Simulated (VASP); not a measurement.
# CoSi16 (a cell with a defect) in VASP: relaxation of the atoms with PBE

Aim: the relaxation of the atoms of CoSi16 (a cell with a defect) with PBE.

Everything below comes from runs of VASP 6.6.1. Logs are shortened: lines on timing, memory, paths and dates and some standing lists are left out, and cuts for length are marked.

## Step 1: The cell of the first run

The cell holds a defect, 17 atoms: a = 7.679 Å, b = 7.679 Å, c = 7.679 Å, α = 60.00°, β = 60.00°, γ = 60.00°.

## Step 2: Relaxation of the atoms, PBE, collinear spin, ferromagnetic start

INCAR reads:

```
PREC = Accurate ; ENCUT = 520
EDIFF = 1E-6 ; ISMEAR = -1
SIGMA = 0.05 ; LREAL = Auto
LASPH = True ; NELM = 150
ALGO = Normal ; ISIF = 2
LWAVE = False ; LCHARG = False
ISPIN = 2 ; MAGMOM = 0 0 0 0 0 0 0 0 0 0 0 0 0 0 0 0 1
LORBIT = 11 ; LMAXMIX = 4
GGA = PE ; IBRION = 2
NSW = 45 ; EDIFFG = -0.08
KPAR = 2
```

KPOINTS reads:

```
regular mesh
0
Gamma
  2 2 2
```

POSCAR reads:

```
CoSi16
1.0
    0.0000000000      5.4300000000      5.4300000000
    5.4300000000      0.0000000000      5.4300000000
    5.4300000000      5.4300000000      0.0000000000
Si Co
16 1
Direct
    0.0000000000      0.0000000000      0.0000000000
    0.1250000000      0.1250000000      0.1250000000
    0.0000000000      0.0000000000      0.5000000000
    0.1250000000      0.1250000000      0.6250000000
    0.0000000000      0.5000000000      0.0000000000
    0.1250000000      0.6250000000      0.1250000000
    0.0000000000      0.5000000000      0.5000000000
    0.1250000000      0.6250000000      0.6250000000
    0.5000000000      0.0000000000      0.0000000000
    0.6250000000      0.1250000000      0.1250000000
    0.5000000000      0.0000000000      0.5000000000
    0.6250000000      0.1250000000      0.6250000000
    0.5000000000      0.5000000000      0.0000000000
    0.6250000000      0.6250000000      0.1250000000
    0.5000000000      0.5000000000      0.5000000000
    0.6250000000      0.6250000000      0.6250000000
    0.2578070000      0.7547821000      0.2446103000
```

Potentials or basis: VASP PAW PBE potentials, release 64 (Si, Co).

Run with:

```bash
$ cat potpaw_PBE.64/Si/POTCAR potpaw_PBE.64/Co/POTCAR > POTCAR
$ mpirun -np 4 vasp_std > vasp.out
```

OUTCAR:

```text
PREC = Accurate
   ENCUT = 520
   EDIFF = 1E-6
   ISMEAR = -1
   LREAL = Auto
   LASPH = True
   NELM = 150
   ISIF = 2
   ISPIN = 2
   LORBIT = 11
   GGA = PE
   IBRION = 2
   NSW = 45
   EDIFFG = -0.08

 ion  position               nearest neighbor table
   1  0.000  0.000  0.000-   2 2.35   4 2.35   6 2.35  10 2.35  17 2.73
   2  0.125  0.125  0.125-  17 2.32   3 2.35   5 2.35   9 2.35   1 2.35
   3  0.000  0.000  0.500-   2 2.35   4 2.35   8 2.35  12 2.35  17 2.72
   4  0.125  0.125  0.625-   1 2.35   3 2.35   7 2.35  11 2.35
   5  0.000  0.500  0.000-   2 2.35   6 2.35   8 2.35  14 2.35
   6  0.125  0.625  0.125-   1 2.35   5 2.35   7 2.35  13 2.35  17 2.40
   7  0.000  0.500  0.500-   4 2.35   6 2.35   8 2.35  16 2.35  17 2.78
   8  0.125  0.625  0.625-   3 2.35   5 2.35   7 2.35  15 2.35  17 2.39
   9  0.500  0.000  0.000-   2 2.35  10 2.35  12 2.35  14 2.35  17 2.65
  10  0.625  0.125  0.125-   1 2.35   9 2.35  11 2.35  13 2.35
  11  0.500  0.000  0.500-   4 2.35  10 2.35  12 2.35  16 2.35
  12  0.625  0.125  0.625-   3 2.35   9 2.35  11 2.35  15 2.35
  13  0.500  0.500  0.000-   6 2.35  10 2.35  14 2.35  16 2.35  17 2.71
  14  0.625  0.625  0.125-  17 2.30   9 2.35  13 2.35  15 2.35   5 2.35
  15  0.500  0.500  0.500-   8 2.35  12 2.35  14 2.35  16 2.35  17 2.70
  16  0.625  0.625  0.625-   7 2.35  11 2.35  13 2.35  15 2.35
  17  0.258  0.755  0.245-  14 2.30   2 2.32   8 2.39   6 2.40   9 2.65  15 2.70  13 2.71   3 2.72
                             1 2.73   7 2.78

  LATTYP: Found a face centered cubic cell.
 ALAT       =    10.8600000000

  Lattice vectors:

 A1 = (   0.0000000000,   5.4300000000,   5.4300000000)
 A2 = (   5.4300000000,   0.0000000000,   5.4300000000)
 A3 = (   5.4300000000,   5.4300000000,   0.0000000000)

Analysis of symmetry for initial positions (statically):
=====================================================================
 Subroutine PRICEL returns:
 Original cell was already a primitive cell.

 Routine SETGRP: Setting up the symmetry group for a
 face centered cubic supercell.

 Subroutine GETGRP returns: Found  1 space group operations
 (whereof  1 operations were pure point group operations)
 out of a pool of 48 trial point group operations.

The static configuration has the point symmetry C_1 .

Analysis of symmetry for dynamics (positions and initial velocities):
=====================================================================
 Subroutine PRICEL returns:
 Original cell was already a primitive cell.

 Routine SETGRP: Setting up the symmetry group for a
 face centered cubic supercell.

 Subroutine GETGRP returns: Found  1 space group operations
 (whereof  1 operations were pure point group operations)
 out of a pool of 48 trial point group operations.

The dynamic configuration has the point symmetry C_1 .

Analysis of structural, dynamic, and magnetic symmetry:
=====================================================================
 Subroutine PRICEL returns:
 Original cell was already a primitive cell.

 Routine SETGRP: Setting up the symmetry group for a
 face centered cubic supercell.

 Subroutine GETGRP returns: Found  1 space group operations
 (whereof  1 operations were pure point group operations)
 out of a pool of 48 trial point group operations.

The overall configuration has the point symmetry C_1 .

 Subroutine INISYM returns: Found  1 space group operations
 (whereof  1 operations are pure point group operations),
 and found     1 'primitive' translations

----------------------------------------------------------------------------------------

                                     Primitive cell

  volume of cell :     320.2060

  direct lattice vectors                    reciprocal lattice vectors
     0.000000000  5.430000000  5.430000000    -0.092081031  0.092081031  0.092081031
     5.430000000  0.000000000  5.430000000     0.092081031 -0.092081031  0.092081031
     5.430000000  5.430000000  0.000000000     0.092081031  0.092081031 -0.092081031

  length of vectors
     7.679179644  7.679179644  7.679179644     0.159489025  0.159489025  0.159489025

  position of ions in fractional coordinates (direct lattice)
     0.000000000  0.000000000  0.000000000
     0.125000000  0.125000000  0.125000000
     0.000000000  0.000000000  0.500000000
     0.125000000  0.125000000  0.625000000
     0.000000000  0.500000000  0.000000000
     0.125000000  0.625000000  0.125000000
[... 9 lines left out ...]
     0.625000000  0.625000000  0.625000000
     0.257807000  0.754782100  0.244610300

  ion indices of the primitive-cell ions
   primitive index   ion index
                 1           1
                 2           2
                 3           3
                 4           4
                 5           5
                 6           6
[... 9 lines left out ...]
                16          16
                17          17

----------------------------------------------------------------------------------------

 KPOINTS: regular mesh

Automatic generation of k-mesh.
 Grid dimensions read from file:
 generate k-points for:    2    2    2

 Generating k-lattice:

  Cartesian coordinates                     Fractional coordinates (reciprocal lattice)
    -0.046040516  0.046040516  0.046040516     0.500000000  0.000000000  0.000000000
     0.046040516 -0.046040516  0.046040516     0.000000000  0.500000000  0.000000000
     0.046040516  0.046040516 -0.046040516     0.000000000  0.000000000  0.500000000

  Length of vectors
     0.079744512  0.079744512  0.079744512

  Shift w.r.t. Gamma in fractional coordinates (k-lattice)
     0.000000000  0.000000000  0.000000000

 Subroutine IBZKPT returns following result:
 ===========================================

 Found      8 irreducible k-points:

 Following reciprocal coordinates:
            Coordinates               Weight
  0.000000  0.000000  0.000000      1.000000
  0.500000  0.000000  0.000000      1.000000
  0.000000  0.500000  0.000000      1.000000
  0.000000  0.000000  0.500000      1.000000
  0.500000  0.500000  0.500000      1.000000
  0.500000  0.500000  0.000000      1.000000
  0.000000  0.500000  0.500000      1.000000
  0.500000  0.000000  0.500000      1.000000
   k-points           NKPTS =      8   k-points in BZ     NKDIM =      8   number of bands    NBANDS=     46
   number of dos      NEDOS =    301   number of ions     NIONS =     17
   total plane-waves  NPLWV = 216000
   dimension x,y,z NGX =    60 NGY =   60 NGZ =   60
   dimension x,y,z NGXF=   120 NGYF=  120 NGZF=  120
   ions per type =              16   1
   NGX,Y,Z   is equivalent  to a cutoff of  12.99, 12.99, 12.99 a.u.
   NGXF,Y,Z  is equivalent  to a cutoff of  25.98, 25.98, 25.98 a.u.
 SYSTEM =  unknown system
   PREC   = accura    normal or accurate (medium, high low for compatibility)
   ISTART =      0    job   : 0-new  1-cont  2-samecut
   ICHARG =      2    charge: 1-file 2-atom 10-const
   ISPIN  =      2    spin polarized calculation?
   LNONCOLLINEAR =      F non collinear calculations
   LSORBIT =      F    spin-orbit coupling
   LASPH  =      T    aspherical Exc in radial PAW
   ENCUT  =  520.0 eV  38.22 Ry    6.18 a.u.  14.28 14.28 14.28*2*pi/ulx,y,z
   NELM   =    150;   NELMIN=  2; NELMDL= -5     # of ELM steps
   EDIFF  = 0.1E-05   stopping-criterion for ELM
   LREAL  =      T    real-space projection
   EDIFFG = -.8E-01   stopping-criterion for IOM
   NSW    =     45    number of steps for IOM
   IBRION =      2    ionic relax: 0-MD 1-quasi-New 2-CG
   NFREE  =      1    steps in history (QN), initial steepest desc. (CG)
   ISIF   =      2    stress and relaxation
   ISYM   =      2    0-nonsym 1-usesym 2-fastsym
   POTIM  = 0.5000    time-step for ionic-motion
   TEBEG  =    0.0;   TEEND  =   0.0 temperature during run
   PSTRESS=    0.0 pullay stress
   NELECT =      73.0000    total number of electrons
   NUPDOWN=      -1.0000    fix difference up-down
   EMIN   =  10.00;   EMAX   =-10.00  energy-range for DOS
   EFERMI =   0.00;   METHOD = LEGACY
   ISMEAR =    -1;   SIGMA  =   0.05  broadening in eV -4-tet -1-fermi 0-gaus
   EFERMI_NEDOS =   21; number of points for ismear=-14 and -15
   IALGO  =     38    algorithm
   IMIX   =      4    mixing-type and parameters
     AMIX     =   0.40;   BMIX     =  1.00
     AMIX_MAG =   1.60;   BMIX_MAG =  1.00
  volume/ion in A,a.u.               =      18.84       127.11
  Fermi-wavevector in a.u.,A,eV,Ry     =   1.000090  1.889897 13.608288  1.000181
  Thomas-Fermi vector in A             =   2.132424
   LORBIT       =     11    0 simple, 1 ext, 2 COOP (PROOUT), +10 PAW based schemes
   GGA     = PE    functional components
   LHFCALC =     F    Hartree Fock is set to
   AEXX    =    0.0000 exact exchange contribution
   IVDW    =     0    specifies the selected vdW correction
   LEPSILON=     F    determine dielectric tensor
   LRPA    =     F    only Hartree local field effects (RPA)
 conjugate gradient relaxation of ions
 spin polarized calculation
  energy-cutoff  :      520.00
  volume of cell :      320.21
 maximum number of plane-waves:      8646
 NGX is ok and might be reduce to    60

--------------------------------------- Ionic step        1  -------------------------------------------

 number of electron      73.0000004 magnetization       1.2408817

 Free energy of the ion-electron system (eV)
  ---------------------------------------------------
  ext. energy  EPLUGINS =         0.00000000
  ---------------------------------------------------
  free energy    TOTEN  =       -91.33964240 eV

  energy without entropy =      -91.29887868  energy(sigma->0) =      -91.31926054

------------------------ aborting loop because EDIFF is reached ----------------------------------------

  FORCE on cell =-STRESS in cart. coord.  units (eV):
  Direction    XX          YY          ZZ          XY          YZ          ZX
  --------------------------------------------------------------------------------------
  -------------------------------------------------------------------------------------
  Total        4.8373354      4.8405463      4.9248815     -0.3052140      0.0312253     -0.0623784
  in kB       24.2040087     24.2200745     24.6420526     -1.5271634      0.1562385     -0.3121155
  external PRESSURE =      24.3553786 kB  Pullay stress =       0.0000000 kB
[... 240 lines left out ...]
  energy  without entropy=      -91.3375922123  energy(sigma->0) =      -91.35789493

--------------------------------------- Ionic step        6  -------------------------------------------

 number of electron      73.0000002 magnetization       1.2440907

 Free energy of the ion-electron system (eV)
  ---------------------------------------------------
  ext. energy  EPLUGINS =         0.00000000
  ---------------------------------------------------
  free energy    TOTEN  =       -91.37937466 eV

  energy without entropy =      -91.33877797  energy(sigma->0) =      -91.35907632

 E-fermi :   6.5950     XC(G=0):  -9.6806

 val. band max:        6.4258624629   @ k =   0.0000   0.0000   0.0000
 cond. band min:       6.6229421549   @ k =   0.0000   0.0000   0.5000
 fundamental gap:      0.1970796920
 Fermi energy:         6.5950386344

 spin component 1

 k-point     1 :       0.0000    0.0000    0.0000
  band No.  band energies     occupation
      1      -5.8793      1.00000
      2      -3.5092      1.00000
      3      -3.5081      1.00000
      4      -3.5052      1.00000
      5      -3.4974      1.00000
      6      -1.9069      1.00000
[... 381 lines left out ...]
     45       9.3929      0.00000
     46      10.3860      0.00000
 Fermi energy:         6.5950386344

 spin component 2

 k-point     1 :       0.0000    0.0000    0.0000
  band No.  band energies     occupation
      1      -5.8561      1.00000
      2      -3.4848      1.00000
      3      -3.4779      1.00000
      4      -3.4753      1.00000
      5      -3.4745      1.00000
      6      -1.9027      1.00000
[... 425 lines left out ...]
  FREE ENERGIE OF THE ION-ELECTRON SYSTEM (eV)
  ---------------------------------------------------
  free  energy   TOTEN  =       -91.3793746618 eV

  energy  without entropy=      -91.3387779735  energy(sigma->0) =      -91.35907632

 reached required accuracy - stopping structural energy minimisation

 total charge

# of ion       s       p       d       tot
------------------------------------------
    1        0.734   0.948   0.000   1.682
    2        0.732   0.964   0.000   1.696
    3        0.734   0.948   0.000   1.682
    4        0.742   0.945   0.000   1.688
    5        0.760   0.932   0.000   1.692
    6        0.731   0.965   0.000   1.696
[... 9 lines left out ...]
   16        0.743   0.945   0.000   1.688
   17        0.380   0.401   7.531   8.312
--------------------------------------------------
tot         12.179  15.626   7.531  35.337

 magnetization (x)

# of ion       s       p       d       tot
------------------------------------------
    1        0.000   0.008   0.000   0.008
    2        0.000   0.027   0.000   0.027
    3        0.000   0.008   0.000   0.008
    4       -0.000   0.009   0.000   0.009
    5       -0.001  -0.002   0.000  -0.003
    6       -0.000   0.025   0.000   0.025
[... 9 lines left out ...]
   16       -0.000   0.009   0.000   0.009
   17        0.002   0.002   0.915   0.919
--------------------------------------------------
tot         -0.000   0.193   0.915   1.108
```

Run time: 5.1 min. Hardware: 4 MPI ranks of Intel Xeon 6975P-C (Granite Rapids), shared host; peak memory 0.46 GiB.

Results:

```yaml
Free_energy: -91.3794 eV
Energy_gained_by_relaxing: 2.3 meV/atom
Ionic_steps: 6
Pressure_after_relaxing: 2.2 GPa
Largest_force_after_relaxing: 0.066 eV/Å
Net_moment: 1.24 μB per cell
Site_moments: Si +0.01, +0.03, -0.00, +0.00 (each value once); Co +0.92 μB
Valence_electrons_inside_the_program's_atomic_spheres: Si 1.68, 1.70, 1.69, 1.71 (each value once); Co 8.31
```

Forces in eV/Å, atoms in the order of the input:
```
Si   0.010 -0.014  0.004
Si   0.001  0.001  0.015
Si   0.014 -0.010  0.003
Si   0.007 -0.009 -0.016
Si   0.003 -0.003 -0.009
Si   0.008  0.011  0.022
Si   0.002  0.000 -0.015
Si  -0.008 -0.005  0.019
Si  -0.002  0.001  0.014
Si  -0.015 -0.016  0.005
Si   0.000  0.001  0.005
Si   0.016  0.014  0.006
Si  -0.014  0.011  0.007
Si  -0.006  0.007  0.018
Si  -0.011  0.013  0.005
Si  -0.009  0.007 -0.018
Co   0.003 -0.012 -0.065
```

Step by step:
| step | energy change (eV) | largest force (eV/Å) | pressure (GPa) |
| --- | --- | --- | --- |
| 1 | 0.0000 | 0.7118 | 2.44 |
| 2 | -0.0365 | 0.1376 | 2.19 |
| 3 | -0.0365 | 0.1439 | 2.17 |
| 4 | -0.0382 | 0.1122 | 2.19 |
| 5 | -0.0386 | 0.1097 | 2.19 |
| 6 | -0.0397 | 0.0659 | 2.18 |

Final structure:
```
Si Co
1.0
     0.00000    5.43000    5.43000
     5.43000    0.00000    5.43000
     5.43000    5.43000    0.00000
Si Co
16 1
Cartesian
  0.0012 0.0007 0.0017
  1.3761 1.3387 1.3751
  2.7142 2.7141 0.0016
  4.0642 4.0808 1.3656
  8.1442 5.4324 2.7270
  4.0634 1.3482 4.0621
  5.4302 8.1453 8.1447
  6.7980 4.0828 4.0607
  5.4297 2.7154 8.1442
  1.3665 4.0814 4.0636
  8.1450 5.4299 8.1442
  4.0634 6.7784 4.0635
  2.7159 2.7167 5.4321
  4.0515 4.0933 6.8075
  5.4286 5.4291 5.4319
  6.7960 6.7791 6.7957
  5.4286 2.7220 5.4672
```

Caveat: the k points lie up to 0.50 Å⁻¹ apart; the relaxation stopped at a loose force limit of 0.08 eV/Å, so its end isn't a converged minimum.
